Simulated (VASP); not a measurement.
# SrB17N18 (a cell with a defect) in VASP: further runs, part 2 of 2

VASP 6.6.1. Earlier steps stand in the parts before.

### Step 3. Relaxation of the atoms, PBE

Contents of INCAR:

```
SYSTEM = SrB17N18
PREC = Accurate
ENCUT = 520
EDIFF = 1E-7
ISMEAR = -1
SIGMA = 0.01
LREAL = Auto
LASPH = .True.
NELM = 100
ALGO = Normal
ISIF = 2
LWAVE = .False.
LCHARG = .False.
GGA = PE
IBRION = 2
NSW = 60
EDIFFG = -0.03
NELECT = 152.0
LUSENCCL = .False.
```

Contents of KPOINTS:

```
regular mesh
0
Gamma
  3 3 3
  0 0 0
```

Contents of POSCAR:

```
SrB17N18
1.0
    7.4947200000      0.0000000000      0.0000000000
   -3.7473600000      6.4906179144      0.0000000000
    0.0000000000      0.0000000000      6.6357000000
Sr B N
1 17 18
Direct
    0.1111111111      0.2222222222      0.2500000000
    0.1111111111      0.5555555556      0.2500000000
    0.1111111111      0.8888888889      0.2500000000
    0.4444444444      0.2222222222      0.2500000000
    0.4444444444      0.5555555556      0.2500000000
    0.4444444444      0.8888888889      0.2500000000
    0.7777777778      0.2222222222      0.2500000000
    0.7777777778      0.5555555556      0.2500000000
    0.7777777778      0.8888888889      0.2500000000
    0.2222222222      0.1111111111      0.7500000000
    0.2222222222      0.4444444444      0.7500000000
    0.2222222222      0.7777777778      0.7500000000
    0.5555555556      0.1111111111      0.7500000000
    0.5555555556      0.4444444444      0.7500000000
    0.5555555556      0.7777777778      0.7500000000
    0.8888888889      0.1111111111      0.7500000000
    0.8888888889      0.4444444444      0.7500000000
    0.8888888889      0.7777777778      0.7500000000
    0.1111111111      0.2222222222      0.7500000000
    0.1111111111      0.5555555556      0.7500000000
    0.1111111111      0.8888888889      0.7500000000
    0.4444444444      0.2222222222      0.7500000000
    0.4444444444      0.5555555556      0.7500000000
    0.4444444444      0.8888888889      0.7500000000
    0.7777777778      0.2222222222      0.7500000000
    0.7777777778      0.5555555556      0.7500000000
    0.7777777778      0.8888888889      0.7500000000
    0.2222222222      0.1111111111      0.2500000000
    0.2222222222      0.4444444444      0.2500000000
    0.2222222222      0.7777777778      0.2500000000
    0.5555555556      0.1111111111      0.2500000000
    0.5555555556      0.4444444444      0.2500000000
    0.5555555556      0.7777777778      0.2500000000
    0.8888888889      0.1111111111      0.2500000000
    0.8888888889      0.4444444444      0.2500000000
    0.8888888889      0.7777777778      0.2500000000
```

Potentials or basis: VASP PAW PBE potentials, release 64 (Sr_sv, B, N).

Run with:

```sh
$ cat potpaw_PBE.64/Sr_sv/POTCAR potpaw_PBE.64/B/POTCAR potpaw_PBE.64/N/POTCAR > POTCAR
$ mpirun -np 1 vasp_std > vasp.out
```

OUTCAR:

```text
SYSTEM = SrB17N18
   PREC = Accurate
   ENCUT = 520
   EDIFF = 1E-7
   ISMEAR = -1
   LREAL = Auto
   LASPH = .True.
   NELM = 100
   ISIF = 2
   GGA = PE
   IBRION = 2
   NSW = 60
   EDIFFG = -0.03
   NELECT = 152.0

 ion  position               nearest neighbor table
   1  0.111  0.222  0.250-  28 1.44  34 1.44  29 1.44   4 2.50   7 2.50   9 2.50   3 2.50   5 2.50
                             2 2.50  35 2.88  36 2.88  32 2.88  19 3.32  19 3.32  10 3.62  10 3.62
   2  0.111  0.556  0.250-  35 1.44  30 1.44  29 1.44   1 2.50
   3  0.111  0.889  0.250-  30 1.44  36 1.44  28 1.44   1 2.50
   4  0.444  0.222  0.250-  28 1.44  32 1.44  31 1.44   1 2.50
   5  0.444  0.556  0.250-  29 1.44  33 1.44  32 1.44   1 2.50
   6  0.444  0.889  0.250-  30 1.44  31 1.44  33 1.44
   7  0.778  0.222  0.250-  31 1.44  34 1.44  35 1.44   1 2.50
   8  0.778  0.556  0.250-  32 1.44  36 1.44  35 1.44
   9  0.778  0.889  0.250-  33 1.44  36 1.44  34 1.44   1 2.50
  10  0.222  0.111  0.750-  22 1.44  19 1.44  21 1.44   1 3.62   1 3.62
  11  0.222  0.444  0.750-  23 1.44  19 1.44  20 1.44   1 3.62   1 3.62
  12  0.222  0.778  0.750-  24 1.44  21 1.44  20 1.44
  13  0.556  0.111  0.750-  25 1.44  24 1.44  22 1.44
  14  0.556  0.444  0.750-  26 1.44  22 1.44  23 1.44
  15  0.556  0.778  0.750-  27 1.44  23 1.44  24 1.44
  16  0.889  0.111  0.750-  19 1.44  25 1.44  27 1.44   1 3.62   1 3.62
  17  0.889  0.444  0.750-  20 1.44  25 1.44  26 1.44
  18  0.889  0.778  0.750-  21 1.44  27 1.44  26 1.44
[... 6 lines left out ...]
  25  0.778  0.222  0.750-  13 1.44  16 1.44  17 1.44
  26  0.778  0.556  0.750-  14 1.44  18 1.44  17 1.44
  27  0.778  0.889  0.750-  15 1.44  18 1.44  16 1.44
  28  0.222  0.111  0.250-   4 1.44   1 1.44   3 1.44
  29  0.222  0.444  0.250-   5 1.44   1 1.44   2 1.44
  30  0.222  0.778  0.250-   6 1.44   3 1.44   2 1.44
  31  0.556  0.111  0.250-   7 1.44   6 1.44   4 1.44
  32  0.556  0.444  0.250-   8 1.44   4 1.44   5 1.44   1 2.88
  33  0.556  0.778  0.250-   9 1.44   5 1.44   6 1.44
  34  0.889  0.111  0.250-   1 1.44   7 1.44   9 1.44
  35  0.889  0.444  0.250-   2 1.44   7 1.44   8 1.44   1 2.88
  36  0.889  0.778  0.250-   3 1.44   9 1.44   8 1.44   1 2.88

 -----------------------------------------------------------------------------
[... 247 lines left out ...]
  ---------------------------------------------------
  free energy    TOTEN  =      -261.07338615 eV

  energy without entropy =     -261.06169548  energy(sigma->0) =     -261.06754082

------------------------ aborting loop because EDIFF is reached ----------------------------------------

  FORCE on cell =-STRESS in cart. coord.  units (eV):
  Direction    XX          YY          ZZ          XY          YZ          ZX
  --------------------------------------------------------------------------------------
  -------------------------------------------------------------------------------------
  Total      131.8699898    131.8699898     12.1747824      0.0000000     -0.0000000      0.0000000
  in kB      654.5281886    654.5281886     60.4287472      0.0000000     -0.0000000      0.0000000
  external PRESSURE =     456.4950415 kB  Pullay stress =       0.0000000 kB
[... 191 lines left out ...]
  FREE ENERGIE OF THE ION-ELECTRON SYSTEM (eV)
  ---------------------------------------------------
  free  energy   TOTEN  =      -287.1718902143 eV

  energy  without entropy=     -287.1672910059  energy(sigma->0) =     -287.16959061

[... ionic steps 4 to 11 ...]

--------------------------------------- Ionic step       12  -------------------------------------------

 number of electron     151.9999981 magnetization

------------------------ aborting loop because EDIFF is reached ----------------------------------------
[... 135 lines left out ...]
--------------------------------------- Ionic step       14  -------------------------------------------

 number of electron     151.9999981 magnetization

 Free energy of the ion-electron system (eV)
  ---------------------------------------------------
  ext. energy  EPLUGINS =         0.00000000
  ---------------------------------------------------
  free energy    TOTEN  =      -288.11894568 eV

  energy without entropy =     -288.11427520  energy(sigma->0) =     -288.11661044

 E-fermi :   6.5262     XC(G=0): -10.2772

 val. band max:        6.5205838225   @ k =   0.3333   0.3333   0.0000
 cond. band min:       6.5354535389   @ k =   0.3333   0.3333   0.0000
 fundamental gap:      0.0148697164
 Fermi energy:         6.5262065685

 k-point     1 :       0.0000    0.0000    0.0000
  band No.  band energies     occupation
      1     -27.2008      2.00000
      2     -15.8440      2.00000
      3     -14.6870      2.00000
      4     -13.9562      2.00000
      5     -13.9256      2.00000
      6     -13.9256      2.00000
[... 535 lines left out ...]
     87       9.3613      0.00000
     88       9.5985      0.00000
 [bands above 88 left out]

------------------------ aborting loop because EDIFF is reached ----------------------------------------

  FORCE on cell =-STRESS in cart. coord.  units (eV):
  Direction    XX          YY          ZZ          XY          YZ          ZX
  --------------------------------------------------------------------------------------
  -------------------------------------------------------------------------------------
  Total      100.6828173    100.6828173     12.4973256      0.0000000     -0.0000000      0.0000000
  in kB      499.7326695    499.7326695     62.0296697      0.0000000     -0.0000000      0.0000000
  external PRESSURE =     353.8316695 kB  Pullay stress =       0.0000000 kB
[... 51 lines left out ...]
  FREE ENERGIE OF THE ION-ELECTRON SYSTEM (eV)
  ---------------------------------------------------
  free  energy   TOTEN  =      -288.1189456822 eV

  energy  without entropy=     -288.1142752039  energy(sigma->0) =     -288.11661044

 reached required accuracy - stopping structural energy minimisation
```

OSZICAR:

```text
N       E                     dE             d eps       ncg     rms          rms(c)
DAV:   1     0.931252738988E+03    0.93125E+03   -0.80336E+04  1140   0.152E+03
DAV:   2    -0.222304204037E+03   -0.11536E+04   -0.11088E+04  1428   0.360E+02
DAV:   3    -0.302872091508E+03   -0.80568E+02   -0.79715E+02  1424   0.968E+01
[... 188 lines left out ...]
DAV:   4    -0.288118946803E+03    0.67993E-04   -0.13938E-04  1259   0.469E-02    0.270E-02
DAV:   5    -0.288118946673E+03    0.12981E-06   -0.18849E-05  1280   0.157E-02    0.184E-02
DAV:   6    -0.288118945970E+03    0.70290E-06   -0.22773E-06  1352   0.677E-03    0.226E-02
DAV:   7    -0.288118945708E+03    0.26207E-06   -0.90342E-07  1273   0.365E-03    0.266E-03
DAV:   8    -0.288118945682E+03    0.25568E-07   -0.13021E-07   699   0.131E-03
  14 F= -.28811895E+03 E0= -.28811661E+03  d E =-.539500E-03
```

Run time: 26 min. Hardware: 1 × NVIDIA H100 80GB with 1 thread of AMD EPYC 7R13 (Zen 3), shared host; peak memory 1.5 GiB.

What came out:

```
Free energy                  : -288.1189 eV
Largest force after relaxing : 0.019 eV/Å
```

Forces in eV/Å, atoms in the order of the input:
```
Sr   0.000  0.000  0.000
B    0.013 -0.014  0.000
B   -0.005  0.018  0.000
B   -0.019 -0.005  0.000
B   -0.013 -0.014  0.000
B    0.000  0.000  0.000
B    0.019 -0.005  0.000
B    0.000  0.000  0.000
B    0.005  0.018  0.000
B    0.000  0.000  0.000
B    0.000  0.000  0.000
B   -0.007 -0.004  0.000
B    0.000  0.008  0.000
B    0.006  0.004  0.000
B    0.007 -0.004  0.000
B    0.000  0.000  0.000
B   -0.006  0.004  0.000
B    0.000 -0.007  0.000
N    0.000  0.000  0.000
N    0.006  0.001  0.000
N    0.004  0.004  0.000
N   -0.002 -0.006  0.000
N   -0.006  0.001  0.000
N    0.000  0.000  0.000
N    0.002 -0.006  0.000
N    0.000  0.000  0.000
N   -0.004  0.004  0.000
N    0.014 -0.008  0.000
N    0.000  0.016  0.000
N    0.011  0.006  0.000
N    0.000 -0.012  0.000
N   -0.012 -0.007  0.000
N   -0.011  0.006  0.000
N   -0.014 -0.008  0.000
N    0.012 -0.007  0.000
N    0.000  0.013  0.000
```

Final structure:
```
Sr B N
1.0
     7.49472    0.00000    0.00000
    -3.74736    6.49062    0.00000
     0.00000    0.00000    6.63570
Sr B N
1 17 18
Direct
  0.11111 0.22222 0.25000
  0.11296 0.56748 0.25000
  0.11296 0.87882 0.25000
  0.45452 0.22037 0.25000
  0.45452 0.56748 0.25000
  0.44444 0.88889 0.25000
  0.76585 0.22037 0.25000
  0.77778 0.55556 0.25000
  0.76585 0.87882 0.25000
  0.22291 0.11042 0.75000
  0.22291 0.44582 0.75000
  0.22235 0.77784 0.75000
  0.55549 0.11098 0.75000
  0.55574 0.44454 0.75000
  0.55549 0.77784 0.75000
  0.88752 0.11042 0.75000
  0.88880 0.44454 0.75000
  0.88880 0.77759 0.75000
  0.11111 0.22222 0.75000
  0.11093 0.55562 0.75000
  0.11093 0.88864 0.75000
  0.44469 0.22240 0.75000
  0.44469 0.55562 0.75000
  0.44444 0.88889 0.75000
  0.77771 0.22240 0.75000
  0.77778 0.55556 0.75000
  0.77771 0.88864 0.75000
  0.25833 0.07500 0.25000
  0.25833 0.51666 0.25000
  0.22173 0.77753 0.25000
  0.55580 0.11161 0.25000
  0.55594 0.44464 0.25000
  0.55580 0.77753 0.25000
  0.81667 0.07500 0.25000
  0.88869 0.44464 0.25000
  0.88869 0.77739 0.25000
```

Caveat: the cell carries a net charge on a neutralising background, which shifts energy and pressure; the cell is charged against a uniform background, so pressure and absolute levels hang on convention.
